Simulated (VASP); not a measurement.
# Pt (Immm) in VASP: single point with PBE+D3(BJ)

Aim: the single point of Pt with PBE+D3(BJ).

All numbers are computed with VASP 6.6.1; they aren't measurements. Logs are shortened: lines on timing, memory, paths and dates and some standing lists are left out, and cuts for length are marked.

**1. The cell of the first run**

Symmetry: Immm, No. 71, orthorhombic system. The conventional cell has a = 2.745 Å, b = 2.801 Å, c = 3.922 Å, α = 90.00°, β = 90.00°, γ = 90.00°. Pt (site symmetry mmm) has 12 Pt at 2.75 to 2.80 Å within 3.6 Å.

**2. Single point, PBE+D3(BJ)**

INCAR

```
PREC     = Accurate       # precision mode
ENCUT    = 500            # plane-wave cutoff, eV
EDIFF    = 1E-6           # SCF threshold, eV
ISMEAR   = 0              # smearing method
SIGMA    = 0.1            # smearing width, eV
LREAL    = False          # projectors in reciprocal space
LASPH    = True           # aspherical terms in the spheres
NELM     = 120            # most SCF steps
ALGO     = Normal         # electronic algorithm
ISIF     = 2              # what is computed and relaxed
LWAVE    = False          # write WAVECAR
LCHARG   = True           # write CHGCAR
GGA      = PE             # functional
IVDW     = 12             # dispersion correction
LELF     = True           # ELF
LVHAR    = True         
NBANDS   = 11             # bands
GGA_COMPAT= False
```

KPOINTS

```
Automatic mesh
0
Gamma
  15 15 15
```

POSCAR

```
Pt
1.0
   -0.0196090000      1.9609000000      1.9609000000
    1.9609000000     -0.0196090000      1.9609000000
    1.9412910000      1.9412910000      0.0000000000
Pt
1
Direct
    0.0000000000      0.0000000000      0.0000000000
```

Potentials or basis: VASP PAW PBE potentials, release 64 (Pt).

Launch:

```console
$ cat potpaw_PBE.64/Pt/POTCAR > POTCAR
$ mpirun -np 1 vasp_std > vasp.out
```

OUTCAR:

```text
PREC = Accurate
   ENCUT = 500
   EDIFF = 1E-6
   ISMEAR = 0
   LREAL = False
   LASPH = True
   NELM = 120
   ISIF = 2
   GGA = PE
   IVDW = 12
 IVDW          = 12

 ion  position               nearest neighbor table
   1  0.000  0.000  0.000-

  LATTYP: Found a body centered orthorhombic cell.
 ALAT       =     2.7454000607
 B/A-ratio  =     1.0202020202
 C/A-ratio  =     1.4284985479

  Lattice vectors:

 A1 = (   0.0196090000,  -1.9609000000,  -1.9609000000)
 A2 = (  -0.0196090000,   1.9609000000,  -1.9609000000)
 A3 = (   1.9609000000,  -0.0196090000,   1.9609000000)

Analysis of symmetry for initial positions (statically):
=====================================================================
 Subroutine PRICEL returns:
 Original cell was already a primitive cell.

 Routine SETGRP: Setting up the symmetry group for a
 body centered orthorhombic supercell.

 Subroutine GETGRP returns: Found  8 space group operations
 (whereof  8 operations were pure point group operations)
 out of a pool of  8 trial point group operations.

The static configuration has the point symmetry D_2h.

Analysis of symmetry for dynamics (positions and initial velocities):
=====================================================================
 Subroutine PRICEL returns:
 Original cell was already a primitive cell.

 Routine SETGRP: Setting up the symmetry group for a
 body centered orthorhombic supercell.

 Subroutine GETGRP returns: Found  8 space group operations
 (whereof  8 operations were pure point group operations)
 out of a pool of  8 trial point group operations.

The dynamic configuration has the point symmetry D_2h.

 Subroutine INISYM returns: Found  8 space group operations
 (whereof  8 operations are pure point group operations),
 and found     1 'primitive' translations

----------------------------------------------------------------------------------------

                                     Primitive cell

  volume of cell :      15.0783

  direct lattice vectors                    reciprocal lattice vectors
    -0.019609000  1.960900000  1.960900000    -0.252460352  0.252460352  0.254984956
     1.960900000 -0.019609000  1.960900000     0.252460352 -0.252460352  0.254984956
     1.941291000  1.941291000  0.000000000     0.257560562  0.257560562 -0.254984956

  length of vectors
     2.773200702  2.773200702  2.745400061     0.438736580  0.438736580  0.444625925

  position of ions in fractional coordinates (direct lattice)
     0.000000000  0.000000000  0.000000000

  ion indices of the primitive-cell ions
   primitive index   ion index
                 1           1

----------------------------------------------------------------------------------------

 KPOINTS: Automatic mesh

Automatic generation of k-mesh.
 Grid dimensions read from file:
 generate k-points for:   15   15   15

 Generating k-lattice:

  Cartesian coordinates                     Fractional coordinates (reciprocal lattice)
    -0.016830690  0.016830690  0.016998997     0.066666667 -0.000000000  0.000000000
     0.016830690 -0.016830690  0.016998997    -0.000000000  0.066666667  0.000000000
     0.017170704  0.017170704 -0.016998997    -0.000000000 -0.000000000  0.066666667

  Length of vectors
     0.029249105  0.029249105  0.029641728

  Shift w.r.t. Gamma in fractional coordinates (k-lattice)
     0.000000000  0.000000000  0.000000000

 Subroutine IBZKPT returns following result:
 ===========================================

 Found    512 irreducible k-points:

 Following reciprocal coordinates:
            Coordinates               Weight
  0.000000  0.000000  0.000000      1.000000
  0.066667  0.000000  0.000000      4.000000
  0.133333 -0.000000  0.000000      4.000000
  0.200000 -0.000000  0.000000      4.000000
  0.266667 -0.000000  0.000000      4.000000
  0.333333 -0.000000  0.000000      4.000000
[... 16 lines left out ...]
  0.133333  0.133333  0.000000      2.000000
  0.200000  0.133333  0.000000      4.000000
 [... further k-points ...]
   k-points           NKPTS =    512   k-points in BZ     NKDIM =    512   number of bands    NBANDS=     11
   number of dos      NEDOS =    301   number of ions     NIONS =      1
   total plane-waves  NPLWV =   8000
   dimension x,y,z NGX =    20 NGY =   20 NGZ =   20
   dimension x,y,z NGXF=    40 NGYF=   40 NGZF=   40
   ions per type =               1
   NGX,Y,Z   is equivalent  to a cutoff of  11.99, 11.99, 12.11 a.u.
   NGXF,Y,Z  is equivalent  to a cutoff of  23.98, 23.98, 24.22 a.u.
 SYSTEM =  unknown system
   PREC   = accura    normal or accurate (medium, high low for compatibility)
   ISTART =      0    job   : 0-new  1-cont  2-samecut
   ICHARG =      2    charge: 1-file 2-atom 10-const
   ISPIN  =      1    spin polarized calculation?
   LNONCOLLINEAR =      F non collinear calculations
   LSORBIT =      F    spin-orbit coupling
   LASPH  =      T    aspherical Exc in radial PAW
   ENCUT  =  500.0 eV  36.75 Ry    6.06 a.u.   5.06  5.06  5.01*2*pi/ulx,y,z
   NELM   =    120;   NELMIN=  2; NELMDL= -5     # of ELM steps
   EDIFF  = 0.1E-05   stopping-criterion for ELM
   LREAL  =      F    real-space projection
   EDIFFG = 0.1E-04   stopping-criterion for IOM
   NSW    =      0    number of steps for IOM
   IBRION =     -1    ionic relax: 0-MD 1-quasi-New 2-CG
   NFREE  =      0    steps in history (QN), initial steepest desc. (CG)
   ISIF   =      2    stress and relaxation
   ISYM   =      2    0-nonsym 1-usesym 2-fastsym
   POTIM  = 0.5000    time-step for ionic-motion
   TEBEG  =    0.0;   TEEND  =   0.0 temperature during run
   PSTRESS=    0.0 pullay stress
   NELECT =      10.0000    total number of electrons
   NUPDOWN=      -1.0000    fix difference up-down
   EMIN   =  10.00;   EMAX   =-10.00  energy-range for DOS
   EFERMI =   0.00;   METHOD = LEGACY
   ISMEAR =     0;   SIGMA  =   0.10  broadening in eV -4-tet -1-fermi 0-gaus
   EFERMI_NEDOS =   21; number of points for ismear=-14 and -15
   IALGO  =     38    algorithm
   IMIX   =      4    mixing-type and parameters
     AMIX     =   0.40;   BMIX     =  1.00
     AMIX_MAG =   1.60;   BMIX_MAG =  1.00
  volume/ion in A,a.u.               =      15.08       101.75
  Fermi-wavevector in a.u.,A,eV,Ry     =   1.427657  2.697880 27.731454  2.038204
  Thomas-Fermi vector in A             =   2.547803
   LORBIT       =      0    0 simple, 1 ext, 2 COOP (PROOUT), +10 PAW based schemes
   GGA     = PE    functional components
   LHFCALC =     F    Hartree Fock is set to
   AEXX    =    0.0000 exact exchange contribution
   IVDW    =    12    specifies the selected vdW correction
   LEPSILON=     F    determine dielectric tensor
   LRPA    =     F    only Hartree local field effects (RPA)
 non-spin polarized calculation
 Gauss-broadening in eV      SIGMA  =   0.10
  energy-cutoff  :      500.00
  volume of cell :       15.08
 maximum number of plane-waves:       393
   NGX = 11   NGY = 11   NGZ =  9

 number of electron      10.0000001 magnetization

 Free energy of the ion-electron system (eV)
  ---------------------------------------------------
  ext. energy  EPLUGINS =         0.00000000
  ---------------------------------------------------
  free energy    TOTEN  =        -6.08459171 eV

  energy without entropy =       -6.07684973  energy(sigma->0) =       -6.08072072

 E-fermi :  11.2844     XC(G=0): -13.4907

 val. band max:       11.2738605934   @ k =  -0.4667  -0.4667   0.3333
 cond. band min:      11.2894169768   @ k =  -0.4667   0.0667   0.0000
 fundamental gap:      0.0155563834
 Fermi energy:        11.2844202644

 k-point     1 :       0.0000    0.0000    0.0000
  band No.  band energies     occupation
      1       1.0497      2.00000
      2       7.3643      2.00000
      3       7.4684      2.00000
      4       7.6043      2.00000
      5       9.6430      2.00000
      6       9.6472      2.00000
      7      25.9014      0.00000
      8      30.5539      0.00000
      9      30.8816      0.00000
     10      31.2052      0.00000
     11      36.2203      0.00000

 k-point     2 :       0.0667    0.0000    0.0000
  band No.  band energies     occupation
      1       1.2251      2.00000
      2       7.3156      2.00000
      3       7.5041      2.00000
      4       7.6728      2.00000
      5       9.6099      2.00000
      6       9.6138      2.00000
      7      26.1681      0.00000
      8      29.7697      0.00000
      9      31.0636      0.00000
     10      31.4718      0.00000
     11      37.1906      0.00000

 k-point     3 :       0.1333   -0.0000    0.0000
  band No.  band energies     occupation
      1       1.7275      2.00000
      2       7.1514      2.00000
      3       7.6380      2.00000
      4       7.8378      2.00000
      5       9.5599      2.00000
      6       9.5631      2.00000
      7      26.8456      0.00000
      8      28.0445      0.00000
      9      31.8468      0.00000
     10      32.2375      0.00000
     11      37.2308      0.00000

 k-point     4 :       0.2000   -0.0000    0.0000
  band No.  band energies     occupation
      1       2.4671      2.00000
      2       7.0230      2.00000
      3       7.7435      2.00000
      4       7.9672      2.00000
      5       9.6347      2.00000
      6       9.6413      2.00000
      7      26.0209      0.00000
      8      27.5706      0.00000
      9      33.0308      0.00000
     10      33.3813      0.00000
     11      35.2620      0.00000
[... 239 lines left out ...]
 k-point    22 :      -0.0667    0.0667    0.0000
  band No.  band energies     occupation
      1       1.5073      2.00000
      2       7.1640      2.00000
      3       7.6381      2.00000
      4       7.7683      2.00000
      5       9.4495      2.00000
      6       9.7061      2.00000
      7      26.5688      0.00000
      8      28.9084      0.00000
      9      30.9598      0.00000
     10      32.1851      0.00000
     11      37.8441      0.00000

 k-point    23 :       0.1333    0.1333    0.0000
  band No.  band energies     occupation
      1       1.9765      2.00000
      2       6.8935      2.00000
      3       7.8643      2.00000
      4       8.0824      2.00000
      5       9.0074      2.00000
      6       9.8874      2.00000
      7      27.3297      0.00000
      8      29.3376      0.00000
      9      30.4654      0.00000
     10      31.1609      0.00000
     11      38.6182      0.00000

 k-point    24 :       0.2000    0.1333    0.0000
  band No.  band energies     occupation
      1       2.5519      2.00000
      2       6.6400      2.00000
      3       8.0429      2.00000
      4       8.3141      2.00000
      5       8.8733      2.00000
      6      10.0288      2.00000
      7      27.7937      0.00000
      8      28.2489      0.00000
      9      31.0342      0.00000
     10      31.0827      0.00000
     11      36.4198      0.00000

 [... further k-points ...]

------------------------ aborting loop because EDIFF is reached ----------------------------------------

 Edisp (eV)   -0.77941

 E8    (eV) :    -0.3574

  FORCE on cell =-STRESS in cart. coord.  units (eV):
  Direction    XX          YY          ZZ          XY          YZ          ZX
  --------------------------------------------------------------------------------------
  -------------------------------------------------------------------------------------
  Total       0.11082     0.11082     0.07647     0.14753     0.00000     0.00000
  in kB      11.77543    11.77543     8.12502    15.67626     0.00000     0.00000
  external pressure =       10.56 kB  Pullay stress =        0.00 kB

 VOLUME and BASIS-vectors are now :
 -----------------------------------------------------------------------------
  energy-cutoff  :      500.00
  volume of cell :       15.08
      direct lattice vectors                 reciprocal lattice vectors
    -0.019609000  1.960900000  1.960900000    -0.252460352  0.252460352  0.254984956
     1.960900000 -0.019609000  1.960900000     0.252460352 -0.252460352  0.254984956
     1.941291000  1.941291000  0.000000000     0.257560562  0.257560562 -0.254984956

 POSITION                                       TOTAL-FORCE (eV/Angst)
 -----------------------------------------------------------------------------------
      0.00000      0.00000      0.00000        -0.000000      0.000000      0.000000
 -----------------------------------------------------------------------------------
    total drift:                                0.000000     -0.000000     -0.000000

  FREE ENERGIE OF THE ION-ELECTRON SYSTEM (eV)
  ---------------------------------------------------
  free  energy   TOTEN  =        -6.8640055083 eV

  energy  without entropy=       -6.8562635276  energy(sigma->0) =       -6.86013452
```

Wall time 54 s (1 thread of Intel Xeon (Emerald Rapids), shared host); peak memory 0.2 GiB.

What came out:

| Quantity | Value |
| --- | --- |
| Free energy | -6.8640 eV |
| Pressure | 1.1 GPa |
| Band gap on the k mesh | zero (bands 5 and 6 overlap by 2.22 eV) |
| Dispersion energy per atom | -0.779 eV |

Caveat: spin-orbit coupling is left out, which moves the levels of the heavy elements.
